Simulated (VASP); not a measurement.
# V2 in VASP: single point with PBE

Aim: the single point of V2 with PBE.

All numbers are computed with VASP 6.6.1; they aren't measurements. Logs are shortened: lines on timing, memory, paths and dates and some standing lists are left out, and cuts for length are marked.

## 1. The cell of the first run

The cell holds a cluster in a box, 2 atoms: a = 10.000 Å, b = 10.200 Å, c = 4.600 Å, α = 90.00°, β = 90.00°, γ = 90.00°.

## 2. Single point, PBE

File INCAR:

```
SYSTEM = V
ALGO     = Normal         ! electronic algorithm
EDIFF    = 1E-6           ! SCF threshold, eV
ENCUT    = 400            ! plane-wave cutoff, eV
GGA      = PE             ! functional
GGA_COMPAT= .False.      
ISIF     = 2              ! what is computed and relaxed
ISMEAR   = -1             ! smearing method
LASPH    = .True.         ! aspherical terms in the spheres
LCHARG   = .True.         ! write CHGCAR
LELF     = .True.         ! ELF
LREAL    = .False.        ! projectors in reciprocal space
LVHAR    = .True.       
LWAVE    = .False.        ! write WAVECAR
NBANDS   = 20             ! bands
NELM     = 120            ! most SCF steps
PREC     = Accurate       ! precision mode
SIGMA    = 0.1            ! smearing width, eV
```

File KPOINTS:

```
k-points
0
Gamma
  1 1 8
  0 0 0
```

File POSCAR:

```
V
1.0
   10.0000000000      0.0000000000      0.0000000000
    0.0000000000     10.2000000000      0.0000000000
    0.0000000000      0.0000000000      4.6000000000
V
2
Direct
    0.5000000000      0.5000000000      0.0000000000
    0.5000000000      0.5000000000      0.4800000000
```

Potentials or basis: VASP PAW PBE potentials, release 64 (V_sv).

Started as:

```console
$ cat potpaw_PBE.64/V_sv/POTCAR > POTCAR
$ mpirun -np 1 vasp_std > vasp.out
```

OUTCAR:

```text
SYSTEM = V
   EDIFF = 1E-6
   ENCUT = 400
   GGA = PE
   ISIF = 2
   ISMEAR = -1
   LASPH = .True.
   LREAL = .False.
   NELM = 120
   PREC = Accurate

 ion  position               nearest neighbor table
   1  0.500  0.500  0.000-   2 2.21   2 2.39
   2  0.500  0.500  0.480-   1 2.21   1 2.39

  LATTYP: Found a simple orthorhombic cell.
 ALAT       =     4.6000000000
 B/A-ratio  =     2.1739130435
 C/A-ratio  =     2.2173913043

  Lattice vectors:

 A1 = (   0.0000000000,   0.0000000000,   4.6000000000)
 A2 = (  10.0000000000,   0.0000000000,   0.0000000000)
 A3 = (   0.0000000000,  10.2000000000,   0.0000000000)

Analysis of symmetry for initial positions (statically):
=====================================================================
 Subroutine PRICEL returns:
 Original cell was already a primitive cell.

 Routine SETGRP: Setting up the symmetry group for a
 simple orthorhombic supercell.

 Subroutine GETGRP returns: Found  8 space group operations
 (whereof  4 operations were pure point group operations)
 out of a pool of  8 trial point group operations.

The static configuration has the point symmetry C_2v.
 The point group associated with its full space group is D_2h.

Analysis of symmetry for dynamics (positions and initial velocities):
=====================================================================
 Subroutine PRICEL returns:
 Original cell was already a primitive cell.

 Routine SETGRP: Setting up the symmetry group for a
 simple orthorhombic supercell.

 Subroutine GETGRP returns: Found  8 space group operations
 (whereof  4 operations were pure point group operations)
 out of a pool of  8 trial point group operations.

The dynamic configuration has the point symmetry C_2v.
 The point group associated with its full space group is D_2h.

 Subroutine INISYM returns: Found  8 space group operations
 (whereof  4 operations are pure point group operations),
 and found     1 'primitive' translations

----------------------------------------------------------------------------------------

                                     Primitive cell

  volume of cell :     469.2000

  direct lattice vectors                    reciprocal lattice vectors
    10.000000000  0.000000000  0.000000000     0.100000000  0.000000000  0.000000000
     0.000000000 10.200000000  0.000000000     0.000000000  0.098039216  0.000000000
     0.000000000  0.000000000  4.600000000     0.000000000  0.000000000  0.217391304

  length of vectors
    10.000000000 10.200000000  4.600000000     0.100000000  0.098039216  0.217391304

  position of ions in fractional coordinates (direct lattice)
     0.500000000  0.500000000  0.000000000
     0.500000000  0.500000000  0.480000000

  ion indices of the primitive-cell ions
   primitive index   ion index
                 1           1
                 2           2

----------------------------------------------------------------------------------------

 KPOINTS: k-points

Automatic generation of k-mesh.
 Grid dimensions read from file:
 generate k-points for:    1    1    8

 Generating k-lattice:

  Cartesian coordinates                     Fractional coordinates (reciprocal lattice)
     0.100000000  0.000000000  0.000000000     1.000000000  0.000000000  0.000000000
     0.000000000  0.098039216  0.000000000     0.000000000  1.000000000  0.000000000
     0.000000000  0.000000000  0.027173913     0.000000000  0.000000000  0.125000000

  Length of vectors
     0.100000000  0.098039216  0.027173913

  Shift w.r.t. Gamma in fractional coordinates (k-lattice)
     0.000000000  0.000000000  0.000000000

 Subroutine IBZKPT returns following result:
 ===========================================

 Found      5 irreducible k-points:

 Following reciprocal coordinates:
            Coordinates               Weight
  0.000000  0.000000  0.000000      1.000000
  0.000000  0.000000  0.125000      2.000000
  0.000000  0.000000  0.250000      2.000000
  0.000000  0.000000  0.375000      2.000000
  0.000000  0.000000  0.500000      1.000000
   k-points           NKPTS =      5   k-points in BZ     NKDIM =      5   number of bands    NBANDS=     20
   number of dos      NEDOS =    301   number of ions     NIONS =      2
   total plane-waves  NPLWV = 147000
   dimension x,y,z NGX =    70 NGY =   70 NGZ =   30
   dimension x,y,z NGXF=   140 NGYF=  140 NGZF=   60
   ions per type =               2
   NGX,Y,Z   is equivalent  to a cutoff of  11.64, 11.41, 10.84 a.u.
   NGXF,Y,Z  is equivalent  to a cutoff of  23.27, 22.82, 21.68 a.u.
 SYSTEM =  V
   PREC   = accura    normal or accurate (medium, high low for compatibility)
   ISTART =      0    job   : 0-new  1-cont  2-samecut
   ICHARG =      2    charge: 1-file 2-atom 10-const
   ISPIN  =      1    spin polarized calculation?
   LNONCOLLINEAR =      F non collinear calculations
   LSORBIT =      F    spin-orbit coupling
   LASPH  =      T    aspherical Exc in radial PAW
   ENCUT  =  400.0 eV  29.40 Ry    5.42 a.u.  16.31 16.63  7.50*2*pi/ulx,y,z
   NELM   =    120;   NELMIN=  2; NELMDL= -5     # of ELM steps
   EDIFF  = 0.1E-05   stopping-criterion for ELM
   LREAL  =      F    real-space projection
   EDIFFG = 0.1E-04   stopping-criterion for IOM
   NSW    =      0    number of steps for IOM
   IBRION =     -1    ionic relax: 0-MD 1-quasi-New 2-CG
   NFREE  =      0    steps in history (QN), initial steepest desc. (CG)
   ISIF   =      2    stress and relaxation
   ISYM   =      2    0-nonsym 1-usesym 2-fastsym
   POTIM  = 0.5000    time-step for ionic-motion
   TEBEG  =    0.0;   TEEND  =   0.0 temperature during run
   PSTRESS=    0.0 pullay stress
   NELECT =      26.0000    total number of electrons
   NUPDOWN=      -1.0000    fix difference up-down
   EMIN   =  10.00;   EMAX   =-10.00  energy-range for DOS
   EFERMI =   0.00;   METHOD = LEGACY
   ISMEAR =    -1;   SIGMA  =   0.10  broadening in eV -4-tet -1-fermi 0-gaus
   EFERMI_NEDOS =   21; number of points for ismear=-14 and -15
   IALGO  =     38    algorithm
   IMIX   =      4    mixing-type and parameters
     AMIX     =   0.40;   BMIX     =  1.00
     AMIX_MAG =   1.60;   BMIX_MAG =  1.00
  volume/ion in A,a.u.               =     234.60      1583.16
  Fermi-wavevector in a.u.,A,eV,Ry     =   0.624137  1.179448  5.300109  0.389547
  Thomas-Fermi vector in A             =   1.684589
   LORBIT       =      0    0 simple, 1 ext, 2 COOP (PROOUT), +10 PAW based schemes
   GGA     = PE    functional components
   LHFCALC =     F    Hartree Fock is set to
   AEXX    =    0.0000 exact exchange contribution
   IVDW    =     0    specifies the selected vdW correction
   LEPSILON=     F    determine dielectric tensor
   LRPA    =     F    only Hartree local field effects (RPA)
 non-spin polarized calculation
  energy-cutoff  :      400.00
  volume of cell :      469.20
 maximum number of plane-waves:      8559
 NGX is ok and might be reduce to    70

 number of electron      25.9999980 magnetization

 Free energy of the ion-electron system (eV)
  ---------------------------------------------------
  ext. energy  EPLUGINS =         0.00000000
  ---------------------------------------------------
  free energy    TOTEN  =        -9.57821926 eV

  energy without entropy =       -9.29591854  energy(sigma->0) =       -9.43706890

 E-fermi :  -3.1248     XC(G=0):  -2.2233

 val. band max:       -3.1641692220   @ k =   0.0000   0.0000   0.2500
 cond. band min:      -2.9859185698   @ k =   0.0000   0.0000   0.5000
 fundamental gap:      0.1782506522
 Fermi energy:        -3.1248324255

 k-point     1 :       0.0000    0.0000    0.0000
  band No.  band energies     occupation
      1     -67.2571      2.00000
      2     -66.9416      2.00000
      3     -41.5526      2.00000
      4     -41.2690      2.00000
      5     -41.2690      2.00000
      6     -41.0495      2.00000
[... 12 lines left out ...]
     19      -0.7961      0.00000
     20      -0.1939      0.00000

 k-point     2 :       0.0000    0.0000    0.1250
  band No.  band energies     occupation
      1     -67.2472      2.00000
      2     -66.9521      2.00000
      3     -41.4966      2.00000
      4     -41.2618      2.00000
      5     -41.2617      2.00000
      6     -41.0570      2.00000
[... 12 lines left out ...]
     19      -0.9994      0.00000
     20      -0.1832      0.00000

 k-point     3 :       0.0000    0.0000    0.2500
  band No.  band energies     occupation
      1     -67.2198      2.00000
      2     -66.9809      2.00000
      3     -41.3389      2.00000
      4     -41.2416      2.00000
      5     -41.2416      2.00000
      6     -41.0776      2.00000
[... 12 lines left out ...]
     19      -1.5441      0.00000
     20      -0.2150      0.00000

 k-point     4 :       0.0000    0.0000    0.3750
  band No.  band energies     occupation
      1     -67.1833      2.00000
      2     -67.0190      2.00000
      3     -41.2142      2.00000
      4     -41.2141      2.00000
      5     -41.1178      2.00000
      6     -41.1057      2.00000
[... 12 lines left out ...]
     19      -2.2966      0.00051
     20      -1.4141      0.00000

 k-point     5 :       0.0000    0.0000    0.5000
  band No.  band energies     occupation
      1     -67.1617      2.00000
      2     -67.0412      2.00000
      3     -41.1971      2.00000
      4     -41.1971      2.00000
      5     -41.1230      2.00000
      6     -41.1229      2.00000
[... 12 lines left out ...]
     19      -2.6324      0.01443
     20      -2.2413      0.00029

------------------------ aborting loop because EDIFF is reached ----------------------------------------

  FORCE on cell =-STRESS in cart. coord.  units (eV):
  Direction    XX          YY          ZZ          XY          YZ          ZX
  --------------------------------------------------------------------------------------
  -------------------------------------------------------------------------------------
  Total       -0.3285127     -0.3171311     -8.1191728      0.0000000      0.0000000      0.0000000
  in kB       -1.1217724     -1.0829077    -27.7245408      0.0000000      0.0000000      0.0000000
  external PRESSURE =      -9.9764070 kB  Pullay stress =       0.0000000 kB

 VOLUME and BASIS-vectors are now :
 -----------------------------------------------------------------------------
  energy-cutoff  :      400.00
  volume of cell :      469.20
      direct lattice vectors                 reciprocal lattice vectors
    10.000000000  0.000000000  0.000000000     0.100000000  0.000000000  0.000000000
     0.000000000 10.200000000  0.000000000     0.000000000  0.098039216  0.000000000
     0.000000000  0.000000000  4.600000000     0.000000000  0.000000000  0.217391304

 POSITION                                       TOTAL-FORCE (eV/Angst)
 -----------------------------------------------------------------------------------
      5.00000      5.10000      0.00000         0.000000      0.000000      2.581489
      5.00000      5.10000      2.20800         0.000000      0.000000     -2.581489
 -----------------------------------------------------------------------------------
    total drift:                                0.000000      0.000000     -0.000207

  FREE ENERGIE OF THE ION-ELECTRON SYSTEM (eV)
  ---------------------------------------------------
  free  energy   TOTEN  =        -9.5782192551 eV

  energy  without entropy=       -9.2959185378  energy(sigma->0) =       -9.43706890
```

It took 43 s on 1 thread of AMD EPYC 7R13 (Zen 3), shared host; peak memory 0.32 GiB.

What came out:

- Free energy: -9.5782 eV
- Largest force: 2.581 eV/Å
- Gap between the frontier levels: zero (bands 13 and 14 overlap by 0.34 eV)

Forces on the atoms (eV/Å):
```
V    0.000  0.000  2.581
V    0.000  0.000 -2.581
```

Levels at points of the mesh, in eV from the Fermi level:
```tsv
k point	band 10	band 11	band 12	band 13	band 14	band 15	band 16	band 17	band 18	band 19
(0.00, 0.00, 0.00)	-1.42	-1.42	-1.01	-0.20	-0.20	1.03	1.03	1.42	1.42	2.33
(0.00, 0.00, 0.50)	-0.28	-0.23	-0.10	0.14	0.14	0.29	0.29	0.45	0.49	0.49
```
